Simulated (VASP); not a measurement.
Input of a VASP 6.6.1 run:

File INCAR:

```
SYSTEM = KBr
ALGO = Normal ; EDIFF = 1E-6
ENCUT = 520 ; GGA = PS
ISIF = 2 ; ISMEAR = 0
LASPH = .TRUE. ; LCHARG = .TRUE.
LELF = .TRUE. ; LREAL = .FALSE.
LVHAR = .TRUE. ; LWAVE = .FALSE.
NBANDS = 33 ; NELM = 100
PREC = Accurate ; SIGMA = 0.02
```

KPOINTS

```
k-points
0
G
  6 6 2
  0 0 0
```

File POSCAR:

```
KBr
1.0
    4.6310012817     -0.0000002865      0.0000000000
   -2.3155003928      4.0105648981      0.0000000000
    0.0000000000      0.0000000000     11.3435358270
K Br
3 3
Direct
    0.0000000000      0.0000000000      0.0000000000
    0.3333333333      0.6666666667      0.3333333333
    0.6666666667      0.3333333333      0.6666666667
    0.6666666667      0.3333333333      0.1666666667
    0.0000000000      0.0000000000      0.5000000000
    0.3333333333      0.6666666667      0.8333333333
```

Potentials or basis: VASP PAW PBE potentials, release 64 (K_sv, Br).

Launch:

```sh
$ cat potpaw_PBE.64/K_sv/POTCAR potpaw_PBE.64/Br/POTCAR > POTCAR
$ mpirun -np 1 vasp_std > vasp.out
```

(1) Predict the band gap on the k mesh.

(2) Estimate the pressure.

## Answers

(1) 4.34 eV.

(2) 0.1 GPa.

Caveat: the PAW data sets were made with another functional, which shifts forces and pressure a little.

The PBEsol single point behind this (6 atoms in its input) took 76 s of wall time on one MPI rank of AMD EPYC 9R45 (Zen 5). The host was shared with other jobs.
